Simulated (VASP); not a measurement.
Input of a VASP 6.6.1 run:

The input INCAR:

```
ALGO     = Normal         # electronic algorithm
EDIFF    = 1E-6           # SCF threshold, eV
ENCUT    = 500            # plane-wave cutoff, eV
GGA      = CA             # functional
GGA_COMPAT= F            
ISIF     = 2              # what is computed and relaxed
ISMEAR   = -1             # smearing method
LASPH    = T              # aspherical terms in the spheres
LCHARG   = F              # write CHGCAR
LREAL    = F              # projectors in reciprocal space
LWAVE    = F              # write WAVECAR
NBANDS   = 16             # bands
NELM     = 120            # most SCF steps
PREC     = Accurate       # precision mode
SIGMA    = 0.05           # smearing width, eV
```

File KPOINTS:

```
k-points
0
Gamma
  9 9 6
```

The input POSCAR:

```
Se
1.0
    3.9534579885      0.0000000000      0.0000000000
   -1.9767289943      3.4237950508      0.0000000000
    0.0000000000      0.0000000000      5.1205317866
Se
3
Direct
    0.2543546533      1.0000000000      0.3333333333
    1.0000000000      0.2543546533      0.6666666667
    0.7456453467      0.7456453467      1.0000000000
```

Potentials or basis: VASP PAW LDA potentials, release 64 (Se).

Command:

```bash
$ cat potpaw_LDA.64/Se/POTCAR > POTCAR
$ mpirun -np 1 vasp_std > vasp.out
```

(1) Estimate the largest force.

(2) What does it give for the pressure?

(3) Predict the band gap on the k mesh.

## Answers

(1) 0.052 eV/Å.

(2) 0.2 GPa.

(3) 0.28 eV.

Cost: the LDA single point behind this (3 atoms in its input) needed 48 s of wall time on one MPI rank of Intel Xeon 8481C. The host was shared with other jobs.
